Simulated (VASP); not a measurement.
# Ga4SeS3 (P3m1) in VASP: relaxation of cell and atoms with PBEsol+D3(BJ)

Aim: the relaxation of cell and atoms of Ga4SeS3 with PBEsol+D3(BJ).

Program: VASP 6.6.1. These are calculated values, not measurements. Logs are shortened: lines on timing, memory, paths and dates and some standing lists are left out, and cuts for length are marked.

**1. The cell of the first run**

Symmetry: P3m1, No. 156, trigonal system. Conventional cell: a = 3.633 Å, b = 3.633 Å, c = 16.190 Å, α = 90.00°, β = 90.00°, γ = 120.00°. Ga (site symmetry 3m) has 3 S at 2.36 Å and 1 Ga at 2.48 Å within 3.1 Å. Ga (site symmetry 3m) has 3 Se at 2.36 Å and 1 Ga at 2.48 Å within 3.1 Å. Ga (site symmetry 3m) has 3 S at 2.36 Å and 1 Ga at 2.48 Å within 3.1 Å. Ga (site symmetry 3m) has 3 S at 2.36 Å and 1 Ga at 2.48 Å within 3.1 Å. Within 3.1 Å of Se (site symmetry 3m) lie 3 Ga at 2.36 Å. S (site symmetry 3m) has 3 Ga at 2.36 Å within 3.1 Å. Within 3.1 Å of S (site symmetry 3m) lie 3 Ga at 2.36 Å. S (site symmetry 3m) has 3 Ga at 2.36 Å within 3.1 Å.

**2. Relaxation of cell and atoms, PBEsol+D3(BJ)**

INCAR

```
PREC = Accurate
ENCUT = 500
EDIFF = 1E-7
ISMEAR = 0
SIGMA = 0.1
LREAL = F
LASPH = T
NELM = 120
ALGO = Normal
ISIF = 3
LWAVE = F
LCHARG = F
GGA = PS
IVDW = 12
IBRION = 2
NSW = 100
EDIFFG = -0.05
GGA_COMPAT = F
NELMIN = 4
```

KPOINTS

```
regular mesh
0
Gamma
  6 6 2
```

POSCAR

```
Ga4SeS3
1.0
    3.6326578100      0.0000000000      0.0000000000
   -1.8163289000      3.1459739400      0.0000000000
    0.0000000000      0.0000000000     16.1903034500
Ga Se S
4 1 3
Direct
    0.3333333300      0.6666666700      0.3264495700
    0.6666666700      0.3333333300      0.8264495700
    0.6666666700      0.3333333300      0.6735504300
    0.3333333300      0.6666666700      0.1735504300
    0.3333333300      0.6666666700      0.8931489000
    0.6666666700      0.3333333300      0.3931489000
    0.6666666700      0.3333333300      0.1068511000
    0.3333333300      0.6666666700      0.6068511000
```

Potentials or basis: VASP PAW PBE potentials, release 64 (Ga_d, Se, S).

Started as:

```
$ cat potpaw_PBE.64/Ga_d/POTCAR potpaw_PBE.64/Se/POTCAR potpaw_PBE.64/S/POTCAR > POTCAR
$ mpirun -np 1 vasp_std > vasp.out
```

OUTCAR:

```text
PREC = Accurate
   ENCUT = 500
   EDIFF = 1E-7
   ISMEAR = 0
   LREAL = F
   LASPH = T
   NELM = 120
   ISIF = 3
   GGA = PS
   IVDW = 12
   IBRION = 2
   NSW = 100
   EDIFFG = -0.05
   NELMIN = 4
 IVDW          = 12

 ion  position               nearest neighbor table
   1  0.333  0.667  0.326-   6 2.36   6 2.36   6 2.36   4 2.48
   2  0.667  0.333  0.826-   5 2.36   5 2.36   5 2.36   3 2.48
   3  0.667  0.333  0.674-   8 2.36   8 2.36   8 2.36   2 2.48
   4  0.333  0.667  0.174-   7 2.36   7 2.36   7 2.36   1 2.48
   5  0.333  0.667  0.893-   2 2.36   2 2.36   2 2.36
   6  0.667  0.333  0.393-   1 2.36   1 2.36   1 2.36
   7  0.667  0.333  0.107-   4 2.36   4 2.36   4 2.36
   8  0.333  0.667  0.607-   3 2.36   3 2.36   3 2.36

  LATTYP: Found a hexagonal cell.
 ALAT       =     3.6326578100
 C/A-ratio  =     4.4568754606

  Lattice vectors:

 A1 = (   3.6326578100,   0.0000000000,   0.0000000000)
 A2 = (  -1.8163289000,   3.1459739400,   0.0000000000)
 A3 = (   0.0000000000,   0.0000000000,  16.1903034500)

Analysis of symmetry for initial positions (statically):
=====================================================================
 Subroutine PRICEL returns:
 Original cell was already a primitive cell.

 Routine SETGRP: Setting up the symmetry group for a
 hexagonal supercell.

 Subroutine GETGRP returns: Found  6 space group operations
 (whereof  6 operations were pure point group operations)
 out of a pool of 24 trial point group operations.

The static configuration has the point symmetry C_3v.

Analysis of symmetry for dynamics (positions and initial velocities):
=====================================================================
 Subroutine PRICEL returns:
 Original cell was already a primitive cell.

 Routine SETGRP: Setting up the symmetry group for a
 hexagonal supercell.

 Subroutine GETGRP returns: Found  6 space group operations
 (whereof  6 operations were pure point group operations)
 out of a pool of 24 trial point group operations.

The dynamic configuration has the point symmetry C_3v.

 Subroutine INISYM returns: Found  6 space group operations
 (whereof  6 operations are pure point group operations),
 and found     1 'primitive' translations

----------------------------------------------------------------------------------------

                                     Primitive cell

  volume of cell :     185.0268

  direct lattice vectors                    reciprocal lattice vectors
     3.632657810  0.000000000  0.000000000     0.275280539  0.158933293  0.000000000
    -1.816328900  3.145973940  0.000000000     0.000000000  0.317866587  0.000000000
     0.000000000  0.000000000 16.190303450     0.000000000  0.000000000  0.061765365

  length of vectors
     3.632657810  3.632657802 16.190303450     0.317866587  0.317866587  0.061765365

  position of ions in fractional coordinates (direct lattice)
     0.333333330  0.666666670  0.326449570
     0.666666670  0.333333330  0.826449570
     0.666666670  0.333333330  0.673550430
     0.333333330  0.666666670  0.173550430
     0.333333330  0.666666670  0.893148900
     0.666666670  0.333333330  0.393148900
     0.666666670  0.333333330  0.106851100
     0.333333330  0.666666670  0.606851100

  ion indices of the primitive-cell ions
   primitive index   ion index
                 1           1
                 2           2
                 3           3
                 4           4
                 5           5
                 6           6
                 7           7
                 8           8

----------------------------------------------------------------------------------------

 KPOINTS: regular mesh

Automatic generation of k-mesh.
 Grid dimensions read from file:
 generate k-points for:    6    6    2

 Generating k-lattice:

  Cartesian coordinates                     Fractional coordinates (reciprocal lattice)
     0.045880090  0.026488882  0.000000000     0.166666667  0.000000000  0.000000000
     0.000000000  0.052977765  0.000000000     0.000000000  0.166666667  0.000000000
     0.000000000  0.000000000  0.030882682     0.000000000  0.000000000  0.500000000

  Length of vectors
     0.052977764  0.052977765  0.030882682

  Shift w.r.t. Gamma in fractional coordinates (k-lattice)
     0.000000000  0.000000000  0.000000000

 Subroutine IBZKPT returns following result:
 ===========================================

 Found     14 irreducible k-points:

 Following reciprocal coordinates:
            Coordinates               Weight
  0.000000  0.000000  0.000000      1.000000
  0.166667  0.000000  0.000000      6.000000
  0.333333  0.000000  0.000000      6.000000
  0.500000  0.000000  0.000000      3.000000
  0.166667  0.166667  0.000000      6.000000
  0.333333  0.166667  0.000000     12.000000
  0.333333  0.333333  0.000000      2.000000
  0.000000  0.000000  0.500000      1.000000
  0.166667  0.000000  0.500000      6.000000
  0.333333  0.000000  0.500000      6.000000
  0.500000  0.000000  0.500000      3.000000
  0.166667  0.166667  0.500000      6.000000
  0.333333  0.166667  0.500000     12.000000
  0.333333  0.333333  0.500000      2.000000
   k-points           NKPTS =     14   k-points in BZ     NKDIM =     14   number of bands    NBANDS=     45
   number of dos      NEDOS =    301   number of ions     NIONS =      8
   total plane-waves  NPLWV =  94080
   dimension x,y,z NGX =    28 NGY =   28 NGZ =  120
   dimension x,y,z NGXF=    56 NGYF=   56 NGZF=  240
   ions per type =               4   1   3
   NGX,Y,Z   is equivalent  to a cutoff of  12.81, 12.81, 12.32 a.u.
   NGXF,Y,Z  is equivalent  to a cutoff of  25.63, 25.63, 24.64 a.u.
 SYSTEM =  unknown system
   PREC   = accura    normal or accurate (medium, high low for compatibility)
   ISTART =      0    job   : 0-new  1-cont  2-samecut
   ICHARG =      2    charge: 1-file 2-atom 10-const
   ISPIN  =      1    spin polarized calculation?
   LNONCOLLINEAR =      F non collinear calculations
   LSORBIT =      F    spin-orbit coupling
   LASPH  =      T    aspherical Exc in radial PAW
   ENCUT  =  500.0 eV  36.75 Ry    6.06 a.u.   6.62  6.62 29.52*2*pi/ulx,y,z
   NELM   =    120;   NELMIN=  4; NELMDL= -5     # of ELM steps
   EDIFF  = 0.1E-06   stopping-criterion for ELM
   LREAL  =      F    real-space projection
   EDIFFG = -.5E-01   stopping-criterion for IOM
   NSW    =    100    number of steps for IOM
   IBRION =      2    ionic relax: 0-MD 1-quasi-New 2-CG
   NFREE  =      1    steps in history (QN), initial steepest desc. (CG)
   ISIF   =      3    stress and relaxation
   ISYM   =      2    0-nonsym 1-usesym 2-fastsym
   POTIM  = 0.5000    time-step for ionic-motion
   TEBEG  =    0.0;   TEEND  =   0.0 temperature during run
   PSTRESS=    0.0 pullay stress
   NELECT =      76.0000    total number of electrons
   NUPDOWN=      -1.0000    fix difference up-down
   EMIN   =  10.00;   EMAX   =-10.00  energy-range for DOS
   EFERMI =   0.00;   METHOD = LEGACY
   ISMEAR =     0;   SIGMA  =   0.10  broadening in eV -4-tet -1-fermi 0-gaus
   EFERMI_NEDOS =   21; number of points for ismear=-14 and -15
   IALGO  =     38    algorithm
   IMIX   =      4    mixing-type and parameters
     AMIX     =   0.40;   BMIX     =  1.00
     AMIX_MAG =   1.60;   BMIX_MAG =  1.00
  volume/ion in A,a.u.               =      23.13       156.08
  Fermi-wavevector in a.u.,A,eV,Ry     =   1.216936  2.299676 20.149328  1.480934
  Thomas-Fermi vector in A             =   2.352273
   LORBIT       =      0    0 simple, 1 ext, 2 COOP (PROOUT), +10 PAW based schemes
   GGA     = PS    functional components
   LHFCALC =     F    Hartree Fock is set to
   AEXX    =    0.0000 exact exchange contribution
   IVDW    =    12    specifies the selected vdW correction
   LEPSILON=     F    determine dielectric tensor
   LRPA    =     F    only Hartree local field effects (RPA)
 conjugate gradient relaxation of ions
 non-spin polarized calculation
 Gauss-broadening in eV      SIGMA  =   0.10
  energy-cutoff  :      500.00
  volume of cell :      185.03
 maximum number of plane-waves:      4775
 NGX is ok and might be reduce to    28

--------------------------------------- Ionic step        1  -------------------------------------------

 number of electron      75.9999964 magnetization

 Free energy of the ion-electron system (eV)
  ---------------------------------------------------
  ext. energy  EPLUGINS =         0.00000000
  ---------------------------------------------------
  free energy    TOTEN  =       -35.25322341 eV

  energy without entropy =      -35.25322341  energy(sigma->0) =      -35.25322341

------------------------ aborting loop because EDIFF is reached ----------------------------------------

 Edisp (eV)   -1.90302

 E8    (eV) :    -1.2253

  FORCE on cell =-STRESS in cart. coord.  units (eV):
  Direction    XX          YY          ZZ          XY          YZ          ZX
  --------------------------------------------------------------------------------------
  -------------------------------------------------------------------------------------
  Total      -1.85228    -1.85228    -2.52543    -0.00000     0.00000     0.00000
  in kB     -16.03922   -16.03922   -21.86815    -0.00000     0.00000     0.00000
  external pressure =      -17.98 kB  Pullay stress =        0.00 kB
[... 115 lines left out ...]
  FREE ENERGIE OF THE ION-ELECTRON SYSTEM (eV)
  ---------------------------------------------------
  free  energy   TOTEN  =       -37.3075884116 eV

  energy  without entropy=      -37.3075884116  energy(sigma->0) =      -37.30758841

 E-fermi :   4.4747     XC(G=0):  -9.8223

 val. band max:        4.0116153341   @ k =   0.0000   0.0000   0.0000
 cond. band min:       5.3982887637   @ k =   0.5000   0.0000   0.0000
 fundamental gap:      1.3866734296
 Fermi energy:         4.4746702937

 k-point     1 :       0.0000    0.0000    0.0000
  band No.  band energies     occupation
      1     -11.1120      2.00000
      2     -10.9452      2.00000
      3     -10.9452      2.00000
      4     -10.8789      2.00000
      5     -10.8738      2.00000
      6     -10.8738      2.00000
[... 661 lines left out ...]
     44       8.3958      0.00000
     45       8.7466      0.00000

[... ionic steps 4 to 13 ...]

--------------------------------------- Ionic step       14  -------------------------------------------

 number of electron      76.0000015 magnetization

------------------------ aborting loop because EDIFF is reached ----------------------------------------

 Edisp (eV)   -2.10636

 E8    (eV) :    -1.3568
[... 81 lines left out ...]
  energy  without entropy=      -37.3999013793  energy(sigma->0) =      -37.39990138

--------------------------------------- Ionic step       16  -------------------------------------------

 number of electron      76.0000018 magnetization

 Free energy of the ion-electron system (eV)
  ---------------------------------------------------
  ext. energy  EPLUGINS =         0.00000000
  ---------------------------------------------------
  free energy    TOTEN  =       -35.29319166 eV

  energy without entropy =      -35.29319166  energy(sigma->0) =      -35.29319166

 E-fermi :   4.8338     XC(G=0):  -9.9462

 val. band max:        4.3973857279   @ k =   0.0000   0.0000   0.0000
 cond. band min:       5.5533126596   @ k =   0.5000   0.0000   0.0000
 fundamental gap:      1.1559269317
 Fermi energy:         4.8337880434

 k-point     1 :       0.0000    0.0000    0.0000
  band No.  band energies     occupation
      1     -10.8852      2.00000
      2     -10.7314      2.00000
      3     -10.7314      2.00000
      4     -10.7204      2.00000
      5     -10.6667      2.00000
      6     -10.6667      2.00000
[... 700 lines left out ...]
  FREE ENERGIE OF THE ION-ELECTRON SYSTEM (eV)
  ---------------------------------------------------
  free  energy   TOTEN  =       -37.4005039116 eV

  energy  without entropy=      -37.4005039115  energy(sigma->0) =      -37.40050391

 reached required accuracy - stopping structural energy minimisation
```

Wall time 20 min (1 thread of Oxide Virtual Turin-like, shared host); peak memory 0.34 GiB.

What came out:

```yaml
Free_energy: -37.4005 eV
Relaxed_volume: 20.98 Å³/atom
Relaxed_cell: a = 3.581 Å, b = 3.581 Å, c = 15.108 Å, α = 90.00°, β = 90.00°, γ = 120.00°
Space_group_after_relaxing_to_0.1_Å: P3m1 (No. 156)
Energy_gained_by_relaxing: 30.5 meV/atom
Ionic_steps: 16
Pressure_after_relaxing: -0.1 GPa
Largest_force_after_relaxing: 0.038 eV/Å
Band_gap_on_the_k_mesh: 1.16 eV (least direct gap 1.43 eV)
Dispersion_energy_per_atom: -0.263 eV
```

Forces in eV/Å, atoms in the order of the input:
```
Ga   0.000  0.000  0.038
Ga   0.000  0.000 -0.027
Ga   0.000  0.000 -0.005
Ga   0.000  0.000  0.002
Se   0.000  0.000 -0.032
S    0.000  0.000 -0.008
S    0.000  0.000  0.032
S    0.000  0.000  0.000
```

Stress tensor (GPa, compression positive):
```
-0.14  0.00  0.00
 0.00 -0.14  0.00
 0.00  0.00  0.03
```

The path:
```csv
step,energy change (eV),largest force (eV/Å),pressure (GPa),volume (Å³)
1,0.0000,1.5306,-1.80,185.03
2,-0.1510,0.4492,-0.01,178.16
3,-0.1513,0.4076,0.08,177.85
4,-0.1703,0.2905,-0.16,177.47
5,-0.1733,0.3433,-0.29,177.25
6,-0.1855,0.2417,-0.08,175.88
7,-0.1970,0.2329,0.47,172.67
8,-0.2038,0.2051,0.31,172.43
9,-0.2142,0.3191,-0.20,171.71
10,-0.2229,0.2033,-0.15,171.15
11,-0.2344,0.2190,0.11,169.44
12,-0.2388,0.1700,-0.08,169.36
13,-0.2406,0.1485,-0.36,169.23
14,-0.2436,0.1100,-0.02,167.91
15,-0.2437,0.1132,0.04,167.75
16,-0.2443,0.0379,-0.09,167.83
```

Final structure:
```
Ga Se S
1.0
     3.58150    0.00000    0.00000
    -1.79075    3.10167    0.00000
     0.00000    0.00000   15.10807
Ga Se S
4 1 3
Direct
  0.33333 0.66667 0.33058
  0.66667 0.33333 0.82665
  0.66667 0.33333 0.66681
  0.33333 0.66667 0.17053
  0.33333 0.66667 0.90855
  0.66667 0.33333 0.40130
  0.66667 0.33333 0.09966
  0.33333 0.66667 0.59592
```

Caveat: the PAW data sets were made with another functional, which shifts forces and pressure a little; the relaxation stopped at a loose force limit of 0.05 eV/Å, so its end isn't a converged minimum. A k mesh can miss the band edges.
